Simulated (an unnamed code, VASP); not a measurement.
**Two plane-wave programs on YbH3**

```
Yb H
1.0
     0.00000    2.48114    2.48114
     2.48114    0.00000    2.48114
     2.48114    2.48114    0.00000
Yb H
1 3
Cartesian
  0.0000 0.0000 0.0000
  3.7217 3.7217 3.7217
  1.2406 1.2406 1.2406
  2.4811 2.4811 2.4811
```

Alike in both runs: functional revPBE; dispersion D3(BJ); k mesh 8 × 8 × 8; no spin polarisation.

The unnamed code relaxed the structure, and its values are those at the end. VASP's run is a single point on that final structure, the one shown.

|  | VASP | unnamed code |
| --- | --- | --- |
| version | VASP 6.6.1 | unnamed code |
| potentials or method | VASP PAW PBE potentials, release 64 (Yb, H), cutoff 600 eV | plane waves, PAW |
| occupations | methfessel-paxton of order 1, width 0.15 eV | cold, width 0.15 eV |
| valence electrons in the cell | 27 | 27 |

The unnamed code gave:

* pressure (GPa): 0.0

Task: What did VASP give for the same quantities?

Result: Pressure (GPa): 1.0.

VASP's potentials were made for PBE, not for revPBE. The unnamed code's warnings: stress scf threshold loose.

Neither program's run includes spin-orbit coupling.
